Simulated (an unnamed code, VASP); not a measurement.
## Zn4SeS3 in VASP and in the unnamed code

```
CELL_PARAMETERS angstrom
5.62375 0.00000 0.00000
0.00000 5.62375 0.00000
0.00000 0.00000 5.62375
ATOMIC_POSITIONS crystal
Zn 0.74384 0.74384 0.74384
Zn 0.74384 0.25616 0.25616
Zn 0.25616 0.74384 0.25616
Zn 0.25616 0.25616 0.74384
Se 0.00000 0.00000 0.00000
S 0.50000 0.50000 0.00000
S 0.50000 0.00000 0.50000
S 0.00000 0.50000 0.50000
```

Alike in both runs: functional PBE; k mesh 6 × 6 × 6; occupations gaussian, width 0.02 eV; no spin polarisation.

The unnamed code relaxed the structure, and its values are those at the end. VASP's run is a single point on that final structure, the one shown.

```csv
,VASP,unnamed code
version,VASP 6.6.1,unnamed code
potentials or method,"VASP PAW PBE potentials, release 64 (Zn, Se, S)","scalar-relativistic, plane waves, PAW"
plane-wave cutoff (eV),520,420
valence electrons in the cell,72,82
```

```csv
,VASP,unnamed code,unnamed code less VASP
gap on the k mesh at the Fermi level (eV),1.50,1.50,0.000
least direct gap on the mesh (eV),1.50,1.50,0.000
pressure (GPa),-3.2,-3.4,-0.13
```

VASP's potentials hold 72 valence electrons a cell and the unnamed code's 82, so a difference there can come from the potentials and not from the codes. The unnamed code's warnings: stress scf threshold loose.

Cost of the runs:

- unnamed code: 9.4 s of wall time on 4 threads of an Arm Neoverse V2, started by `dft run input.yaml --threads 4 --pin off --max-ram 8192MiB --backend cpu --events-out ev --progress --plain --runs-dir out`.

Each time is that of a single run on a host shared with other jobs, which can slow it. The unnamed code's time covers its whole relaxation, of 2 steps. The unnamed code was a development build. These times show the scale of the cost.
